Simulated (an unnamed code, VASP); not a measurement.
**Sc3PIr4 in VASP and in the unnamed code**

```
CELL_PARAMETERS angstrom
3.14070 0.00000 0.00000
0.00000 3.60568 0.00000
0.00000 0.00000 11.84506
ATOMIC_POSITIONS crystal
Sc 0.50000 0.00000 0.74074
Sc 0.50000 0.00000 0.00000
Sc 0.50000 0.00000 0.25926
P 0.00000 0.00000 0.50000
Ir 0.00000 0.50000 0.61957
Ir 0.00000 0.50000 0.87077
Ir 0.00000 0.50000 0.12923
Ir 0.00000 0.50000 0.38043
```

Change from the starting cell: the structure that the rattled cell fell into.

Alike in both runs: functional PBE; k mesh 10 × 8 × 4; occupations gaussian, width 0.1 eV; no spin polarisation.

The unnamed code relaxed the structure, and its values are those at the end. VASP's run is a single point on that final structure, the one shown.

```csv
,VASP,unnamed code
version,VASP 6.6.1,unnamed code
potentials or method,"VASP PAW PBE potentials, release 64 (Sc_sv, P, Ir)","scalar-relativistic, plane waves, PAW"
plane-wave cutoff (eV),520,420
valence electrons in the cell,74,106
```

The unnamed code gave:

| Quantity | Value |
| --- | --- |
| gap on the k mesh at the Fermi level (eV) | none |
| pressure (GPa) | 0.0 |
| rms of the force components (eV/Å) | 0.000 |

**Question.** What did VASP give for the same quantities?

**Answer.** gap on the k mesh at the Fermi level (eV): none; pressure (GPa): 0.4; rms of the force components (eV/Å): 0.017.

A gap of «none» marks a metal or a gap that the smearing closes. With one functional, cell and mesh, what is left measures potentials, basis and numerics. VASP's potentials hold 74 valence electrons a cell and the unnamed code's 106, so a difference there can come from the potentials and not from the codes.

Neither program's run includes spin-orbit coupling.

Cost of the runs:

- unnamed code: 8.5 min of wall time on 1 thread of an Intel Xeon at 2.5 GHz (Skylake/Cascade Lake), started by `dft run input.yaml --threads 1 --pin off --max-ram 2560MiB --backend cpu --events-out ev --progress --plain --runs-dir out`.

Each time is that of a single run on a shared host, so it is rough. The unnamed code's time covers its whole relaxation, of 6 steps. The unnamed code was a development build. These times show the scale of the cost.
